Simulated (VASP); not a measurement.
## Al12HCl: single point with PBEsol

System: Al12HCl, a slab with vacuum.

```
Al Cl H
1.0
     5.72757    0.00000    0.00000
     2.86378    4.96022    0.00000
     0.00000    0.00000   17.67654
Al Cl H
12 1 1
Cartesian
  1.4319 0.8267 1.0000
  4.2957 0.8267 1.0000
  2.8638 3.3068 1.0000
  5.7276 3.3068 1.0000
  -0.0017 1.6196 3.3836
  2.8346 1.6249 3.2848
  1.4183 4.0894 3.3695
  4.2819 4.0926 3.3629
  -0.0039 -0.0706 5.6745
  2.8592 0.0202 5.6104
  1.5530 2.3199 6.2877
  4.2055 2.3688 5.6141
  1.4625 2.3677 8.4350
  2.7361 -1.6588 6.3191
```

* Program: VASP 6.6.1
* Task: single point
* Functional: PBEsol
* Potentials or basis: VASP PAW PBE potentials, release 64 (Al, Cl, H)
* Cutoff: 400 eV
* k mesh: 3 × 3 × 1
* Occupations: gaussian, width 0.15 eV
* Spin: no spin polarisation

```json
{
  "Largest force": "0.133 eV/Å",
  "Band gap on the k mesh": "zero (bands 22 and 23 overlap by 0.13 eV)"
}
```

Forces in eV/Å, atoms in the order of the input:
```
Al   0.013  0.073 -0.044
Al  -0.019  0.009 -0.019
Al  -0.063 -0.095 -0.042
Al   0.069 -0.070  0.090
Al   0.000  0.007  0.001
Al  -0.002  0.007  0.001
Al  -0.001  0.006  0.002
Al  -0.001  0.007 -0.002
Al  -0.001  0.007  0.002
Al  -0.001  0.003  0.003
Al  -0.004  0.010  0.011
Al   0.002  0.012  0.002
Cl  -0.004  0.011 -0.007
H    0.013  0.013  0.001
```

Levels at points of the mesh, in eV from the Fermi level:
```
           k point  band 20  band 21  band 22  band 23  band 24  band 25
(0.00, 0.00, 0.00)    -2.06    -0.96    -0.33    -0.17    -0.08     0.03
```

Run time: 3.9 min on 1 thread of Intel Xeon 8481C, with other jobs on the host, peak memory 0.47 GiB.

Caveat: the k points lie up to 0.42 Å⁻¹ apart; there is no dipole correction, which matters where the two faces differ; the PAW data sets were made with another functional, which shifts forces and pressure a little.
